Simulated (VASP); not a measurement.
# SnO2 (R-3m) in VASP: notebook, part 2 of 2

VASP 6.6.1. Earlier steps stand in the parts before.

**4. Single point, r2SCAN (strain +0.0450 x Voigt [0, 0, 1, 0, 0, 0])**

POSCAR

```
SnO2
1.0
    1.6170930752      0.9336291223      5.0166192503
   -1.6170930752      0.9336291223      5.0166192503
    0.0000000000     -1.8672582446      5.0166192503
Sn O
1 2
Direct
    0.5000000000      0.5000000000      0.5000000000
    0.2371700000      0.2371700000      0.2371700000
    0.7628300000      0.7628300000      0.7628300000
```

INCAR.step1

```
ALGO = Normal
EDIFF = 1E-4
ENCUT = 520
GGA = PE
ISMEAR = 0
LASPH = T
LCHARG = F
LREAL = F
LWAVE = T
NBANDS = 20
NELM = 80
PREC = Accurate
SIGMA = 0.05
```

INCAR.step2

```
ALGO = Normal
EDIFF = 1E-6
ENCUT = 520
ISIF = 2
ISMEAR = 0
ISTART = 1
LASPH = T
LCHARG = F
LMIXTAU = T
LREAL = F
LWAVE = F
METAGGA = R2SCAN
NBANDS = 20
NELM = 80
PREC = Accurate
SIGMA = 0.05
```

KPOINTS

```
k-points
0
Gamma
  12 12 12
```

Potentials or basis: VASP PAW PBE potentials, release 64 (Sn_d, O).

Launch:

```bash
$ cat potpaw_PBE.64/Sn_d/POTCAR potpaw_PBE.64/O/POTCAR > POTCAR
$ cp INCAR.step1 INCAR
$ mpirun -np 1 vasp_std > vasp.out
$ cp INCAR.step2 INCAR
$ mpirun -np 1 vasp_std > vasp.out
```

OUTCAR:

```text
EDIFF = 1E-6
   ENCUT = 520
   ISIF = 2
   ISMEAR = 0
   ISTART = 1
   LASPH = T
   LREAL = F
   METAGGA = R2SCAN
   NELM = 80
   PREC = Accurate

 ion  position               nearest neighbor table
   1  0.500  0.500  0.500-   2 2.15   2 2.15   3 2.15   3 2.15   2 2.15   3 2.15
   2  0.237  0.237  0.237-   1 2.15   1 2.15   1 2.15
   3  0.763  0.763  0.763-   1 2.15   1 2.15   1 2.15

  LATTYP: Found a trigonal (rhomboedric) cell.
 ALAT       =     5.3528611092
 COS(alpha) =     0.8174725945

  Lattice vectors:

 A1 = (   1.6170930752,   0.9336291223,   5.0166192503)
 A2 = (  -1.6170930752,   0.9336291223,   5.0166192503)
 A3 = (   0.0000000000,  -1.8672582446,   5.0166192503)

Analysis of symmetry for initial positions (statically):
=====================================================================
 Subroutine PRICEL returns:
 Original cell was already a primitive cell.

 Routine SETGRP: Setting up the symmetry group for a
 trigonal (rhombohedral) supercell.

 Subroutine GETGRP returns: Found 12 space group operations
 (whereof 12 operations were pure point group operations)
 out of a pool of 12 trial point group operations.

The static configuration has the point symmetry D_3d.

Analysis of symmetry for dynamics (positions and initial velocities):
=====================================================================
 Subroutine PRICEL returns:
 Original cell was already a primitive cell.

 Routine SETGRP: Setting up the symmetry group for a
 trigonal (rhombohedral) supercell.

 Subroutine GETGRP returns: Found 12 space group operations
 (whereof 12 operations were pure point group operations)
 out of a pool of 12 trial point group operations.

The dynamic configuration has the point symmetry D_3d.

 Subroutine INISYM returns: Found 12 space group operations
 (whereof 12 operations are pure point group operations),
 and found     1 'primitive' translations

----------------------------------------------------------------------------------------

                                     Primitive cell

  volume of cell :      45.4435

  direct lattice vectors                    reciprocal lattice vectors
     1.617093075  0.933629122  5.016619250     0.309196797  0.178514854  0.066445811
    -1.617093075  0.933629122  5.016619250    -0.309196797  0.178514854  0.066445811
     0.000000000 -1.867258245  5.016619250     0.000000000 -0.357029708  0.066445811

  length of vectors
     5.352861109  5.352861109  5.352861109     0.363160100  0.363160100  0.363160100

  position of ions in fractional coordinates (direct lattice)
     0.500000000  0.500000000  0.500000000
     0.237170000  0.237170000  0.237170000
     0.762830000  0.762830000  0.762830000

  ion indices of the primitive-cell ions
   primitive index   ion index
                 1           1
                 2           2
                 3           3

----------------------------------------------------------------------------------------

 KPOINTS: k-points

Automatic generation of k-mesh.
 Grid dimensions read from file:
 generate k-points for:   12   12   12

 Generating k-lattice:

  Cartesian coordinates                     Fractional coordinates (reciprocal lattice)
     0.025766400  0.014876238  0.005537151     0.083333333  0.000000000 -0.000000000
    -0.025766400  0.014876238  0.005537151     0.000000000  0.083333333 -0.000000000
     0.000000000 -0.029752476  0.005537151    -0.000000000 -0.000000000  0.083333333

  Length of vectors
     0.030263342  0.030263342  0.030263342

  Shift w.r.t. Gamma in fractional coordinates (k-lattice)
     0.000000000  0.000000000  0.000000000

 Subroutine IBZKPT returns following result:
 ===========================================

 Found    189 irreducible k-points:

 Following reciprocal coordinates:
            Coordinates               Weight
  0.000000  0.000000  0.000000      1.000000
  0.083333 -0.000000 -0.000000      6.000000
  0.166667 -0.000000  0.000000      6.000000
  0.250000 -0.000000 -0.000000      6.000000
  0.333333 -0.000000  0.000000      6.000000
  0.416667  0.000000  0.000000      6.000000
[... 16 lines left out ...]
  0.500000  0.166667  0.000000     12.000000
 -0.416667  0.166667  0.000000     12.000000
 [... further k-points ...]
   k-points           NKPTS =    189   k-points in BZ     NKDIM =    189   number of bands    NBANDS=     20
   number of dos      NEDOS =    301   number of ions     NIONS =      3
   total plane-waves  NPLWV =  64000
   dimension x,y,z NGX =    40 NGY =   40 NGZ =   40
   dimension x,y,z NGXF=    80 NGYF=   80 NGZF=   80
   ions per type =               1   2
   NGX,Y,Z   is equivalent  to a cutoff of  12.42, 12.42, 12.42 a.u.
   NGXF,Y,Z  is equivalent  to a cutoff of  24.85, 24.85, 24.85 a.u.
 SYSTEM =  unknown system
   PREC   = accura    normal or accurate (medium, high low for compatibility)
   ISTART =      1    job   : 0-new  1-cont  2-samecut
   ICHARG =      0    charge: 1-file 2-atom 10-const
   ISPIN  =      1    spin polarized calculation?
   LNONCOLLINEAR =      F non collinear calculations
   LSORBIT =      F    spin-orbit coupling
   LASPH  =      T    aspherical Exc in radial PAW
   ENCUT  =  520.0 eV  38.22 Ry    6.18 a.u.   9.95  9.95  9.95*2*pi/ulx,y,z
   NELM   =     80;   NELMIN=  2; NELMDL=  0     # of ELM steps
   EDIFF  = 0.1E-05   stopping-criterion for ELM
   LREAL  =      F    real-space projection
   EDIFFG = 0.1E-04   stopping-criterion for IOM
   NSW    =      0    number of steps for IOM
   IBRION =     -1    ionic relax: 0-MD 1-quasi-New 2-CG
   NFREE  =      0    steps in history (QN), initial steepest desc. (CG)
   ISIF   =      2    stress and relaxation
   ISYM   =      2    0-nonsym 1-usesym 2-fastsym
   POTIM  = 0.5000    time-step for ionic-motion
   TEBEG  =    0.0;   TEEND  =   0.0 temperature during run
   PSTRESS=    0.0 pullay stress
   NELECT =      26.0000    total number of electrons
   NUPDOWN=      -1.0000    fix difference up-down
   EMIN   =  10.00;   EMAX   =-10.00  energy-range for DOS
   EFERMI =   0.00;   METHOD = LEGACY
   ISMEAR =     0;   SIGMA  =   0.05  broadening in eV -4-tet -1-fermi 0-gaus
   EFERMI_NEDOS =   21; number of points for ismear=-14 and -15
   IALGO  =     38    algorithm
   IMIX   =      4    mixing-type and parameters
     AMIX     =   0.40;   BMIX     =  1.00
     AMIX_MAG =   1.60;   BMIX_MAG =  1.00
  volume/ion in A,a.u.               =      15.15       102.22
  Fermi-wavevector in a.u.,A,eV,Ry     =   1.359071  2.568271 25.130952  1.847073
  Thomas-Fermi vector in A             =   2.485850
   LORBIT       =      0    0 simple, 1 ext, 2 COOP (PROOUT), +10 PAW based schemes
   METAGGA = R2SCAN    functional components
   LHFCALC =     F    Hartree Fock is set to
   AEXX    =    0.0000 exact exchange contribution
   IVDW    =     0    specifies the selected vdW correction
   LEPSILON=     F    determine dielectric tensor
   LRPA    =     F    only Hartree local field effects (RPA)
 non-spin polarized calculation
 Gauss-broadening in eV      SIGMA  =   0.05
  energy-cutoff  :      520.00
  volume of cell :       45.44
 maximum number of plane-waves:      1244
   NGX = 19   NGY = 19   NGZ = 19

 number of electron      26.0000002 magnetization

 Free energy of the ion-electron system (eV)
  ---------------------------------------------------
  ext. energy  EPLUGINS =         0.00000000
  ---------------------------------------------------
  free energy    TOTEN  =       -41.52870865 eV

  energy without entropy =      -41.52870865  energy(sigma->0) =      -41.52870865

 E-fermi :   2.6326     XC(G=0): -10.4164

 val. band max:        2.3337656006   @ k =  -0.1667   0.2500   0.0833
 cond. band min:       4.7641046382   @ k =   0.0000   0.0000   0.0000
 fundamental gap:      2.4303390376
 Fermi energy:         2.6325626780

 k-point     1 :       0.0000    0.0000    0.0000
  band No.  band energies     occupation
      1     -18.1531      2.00000
      2     -18.0026      2.00000
      3     -18.0026      2.00000
      4     -17.8055      2.00000
      5     -17.8055      2.00000
      6     -16.2880      2.00000
[... 12 lines left out ...]
     19      20.2339      0.00000
[... 513 lines left out ...]
      4     -17.7743      2.00000
      5     -17.7528      2.00000
      6     -14.8356      2.00000
[... 12 lines left out ...]
     19      16.0495      0.00000
     20      17.2712      0.00000

 [... further k-points ...]

------------------------ aborting loop because EDIFF is reached ----------------------------------------

  FORCE on cell =-STRESS in cart. coord.  units (eV):
  Direction    XX          YY          ZZ          XY          YZ          ZX
  --------------------------------------------------------------------------------------
  -------------------------------------------------------------------------------------
  Total       -2.5935389     -2.5935389     -2.8735528      0.0000000      0.0000000      0.0000000
  in kB      -91.4390173    -91.4390173   -101.3113172      0.0000000      0.0000000      0.0000000
  external PRESSURE =     -94.7297840 kB  Pullay stress =       0.0000000 kB

 VOLUME and BASIS-vectors are now :
 -----------------------------------------------------------------------------
  energy-cutoff  :      520.00
  volume of cell :       45.44
      direct lattice vectors                 reciprocal lattice vectors
     1.617093075  0.933629122  5.016619250     0.309196797  0.178514854  0.066445811
    -1.617093075  0.933629122  5.016619250    -0.309196797  0.178514854  0.066445811
     0.000000000 -1.867258245  5.016619250     0.000000000 -0.357029708  0.066445811

 POSITION                                       TOTAL-FORCE (eV/Angst)
 -----------------------------------------------------------------------------------
      0.00000      0.00000      7.52493        -0.000000      0.000000     -0.000000
      0.00000      0.00000      3.56937         0.000000     -0.000000     -1.155881
      0.00000      0.00000     11.48048         0.000000      0.000000      1.155881
 -----------------------------------------------------------------------------------
    total drift:                               -0.000000      0.000000      0.000000

  FREE ENERGIE OF THE ION-ELECTRON SYSTEM (eV)
  ---------------------------------------------------
  free  energy   TOTEN  =       -41.5287086506 eV

  energy  without entropy=      -41.5287086506  energy(sigma->0) =      -41.52870865
```

OUTCAR.step1:

```text
EDIFF = 1E-4
   ENCUT = 520
   GGA = PE
   ISMEAR = 0
[... 778 lines left out ...]
      0.00000      0.00000      7.52493         0.000000     -0.000000      0.000000
      0.00000      0.00000      3.56937        -0.000000      0.000000     -0.640976
      0.00000      0.00000     11.48048        -0.000000     -0.000000      0.640976
 -----------------------------------------------------------------------------------
    total drift:                                0.000000      0.000000      0.000000

  FREE ENERGIE OF THE ION-ELECTRON SYSTEM (eV)
  ---------------------------------------------------
  free  energy   TOTEN  =       -18.1685344794 eV

  energy  without entropy=      -18.1685344794  energy(sigma->0) =      -18.16853448
```

Wall time 17 min (1 thread of Intel Xeon 8259CL, shared host); peak memory 0.37 GiB.

Results:

| Quantity | Value |
| --- | --- |
| Free energy | -41.5287 eV |
| Pressure | -9.5 GPa |
| Largest force | 1.156 eV/Å |
| Band gap on the k mesh | 2.43 eV (least direct gap 2.54 eV) |

Forces on the atoms (eV/Å):
```
Sn   0.000  0.000  0.000
O    0.000  0.000 -1.156
O    0.000  0.000  1.156
```

Levels at points of the mesh, in eV from the valence-band top:
```tsv
k point	band 10	band 11	band 12	band 13	band 14	band 15	band 16	band 17
(0.00, 0.00, 0.00)	-1.12	-0.74	-0.74	-0.11	2.43	6.36	11.94	11.94
(0.50, 0.00, 0.00)	-2.69	-1.44	-0.51	-0.46	5.73	8.22	10.96	12.81
(0.50, 0.50, 0.00)	-2.76	-1.20	-0.41	-0.03	5.49	7.53	11.43	12.06
(0.50, 0.50, 0.50)	-1.16	-1.06	-0.71	-0.71	3.51	6.19	12.07	12.07
```

Caveat: the cell differs from its parent crystal (strain +0.0450 x Voigt [0, 0, 1, 0, 0, 0]); the cell stands under tension; the PAW data sets were made with another functional, which shifts forces and pressure a little; spin-orbit coupling is left out, which moves the levels of the heavy elements. A k mesh can miss the band edges.

**5. Single point, r2SCAN (strain +0.0525 x Voigt [0, 0, 1, 0, 0, 0])**

POSCAR

```
SnO2
1.0
    1.6170930752      0.9336291223      5.0526236947
   -1.6170930752      0.9336291223      5.0526236947
    0.0000000000     -1.8672582446      5.0526236947
Sn O
1 2
Direct
    0.5000000000      0.5000000000      0.5000000000
    0.2371700000      0.2371700000      0.2371700000
    0.7628300000      0.7628300000      0.7628300000
```

INCAR.step1

```
PREC = Accurate
ENCUT = 520
ISMEAR = 0
SIGMA = 0.05
LREAL = F
LASPH = T
NELM = 100
NBANDS = 20
GGA = PE
ALGO = Normal
EDIFF = 1E-4
LWAVE = T
LCHARG = F
```

INCAR.step2

```
PREC = Accurate
ENCUT = 520
EDIFF = 1E-6
ISMEAR = 0
SIGMA = 0.05
LREAL = F
LASPH = T
NELM = 100
ALGO = Normal
ISIF = 2
LWAVE = F
LCHARG = T
METAGGA = R2SCAN
LMIXTAU = T
LELF = T
LVHAR = T
NBANDS = 20
ISTART = 1
```

KPOINTS

```
regular mesh
0
Gamma
  12 12 12
```

Launch:

```bash
$ cat potpaw_PBE.64/Sn_d/POTCAR potpaw_PBE.64/O/POTCAR > POTCAR
$ cp INCAR.step1 INCAR
$ mpirun -np 1 vasp_std > vasp.out
$ cp INCAR.step2 INCAR
$ mpirun -np 1 vasp_std > vasp.out
```

Wall time 18 min (1 thread of Intel Xeon 8259CL, shared host); peak memory 0.37 GiB.

It converged, with:

* Free energy: -41.5078 eV
* Pressure: -9.9 GPa
* Largest force: 1.253 eV/Å
* Band gap on the k mesh: 2.43 eV (least direct gap 2.55 eV)

Forces in eV/Å, atoms in the order of the input:
```
Sn   0.000  0.000  0.000
O    0.000  0.000 -1.253
O    0.000  0.000  1.253
```

Stress tensor (GPa, compression positive):
```
 -9.50   0.00   0.00
  0.00  -9.50   0.00
  0.00   0.00 -10.83
```

Levels at points of the mesh, in eV from the valence-band top:
```csv
k point,band 9,band 10,band 11,band 12,band 13,band 14,band 15,band 16,band 17,band 18
"(0.00, 0.00, 0.00)",-1.09,-1.09,-0.72,-0.72,-0.12,2.43,6.35,11.93,11.93,11.95
"(0.50, 0.00, 0.00)",-4.03,-2.65,-1.44,-0.50,-0.45,5.68,8.17,10.96,12.75,13.16
"(0.50, 0.50, 0.00)",-4.19,-2.72,-1.21,-0.40,-0.03,5.46,7.50,11.39,12.07,12.99
"(0.50, 0.50, 0.50)",-1.14,-1.14,-1.03,-0.68,-0.68,3.48,6.17,12.05,12.05,12.37
```

Caveat: the cell differs from its parent crystal (strain +0.0525 x Voigt [0, 0, 1, 0, 0, 0]); the cell stands under tension; the PAW data sets were made with another functional, which shifts forces and pressure a little; spin-orbit coupling is left out, which moves the levels of the heavy elements.

**6. Summary**

| cell | gap on the mesh (eV) | pressure (GPa) | largest force (eV/Å) |
| --- | --- | --- | --- |
| a = 5.218 Å, angles 36.1°, 3 atoms | 2.43 | -7.4 | 0.76 |
| a = 5.285 Å, angles 35.6°, 3 atoms | 2.43 | -8.5 | 0.96 |
| a = 5.353 Å, angles 35.2°, 3 atoms | 2.43 | -9.5 | 1.16 |
| a = 5.387 Å, angles 34.9°, 3 atoms | 2.43 | -9.9 | 1.25 |

Alike in all rows: task single point; level r2SCAN; potentials or basis VASP PAW PBE potentials, release 64 (Sn_d, O); no spin polarisation; k mesh 12 × 12 × 12; cutoff (eV) 520; smearing gaussian 0.05 eV.

Caveats: the cell stands under tension; the PAW data sets were made with another functional, which shifts forces and pressure a little; spin-orbit coupling is left out, which moves the levels of the heavy elements.

Total energies depend on the potentials used, so only differences within one code and one set of settings carry meaning.
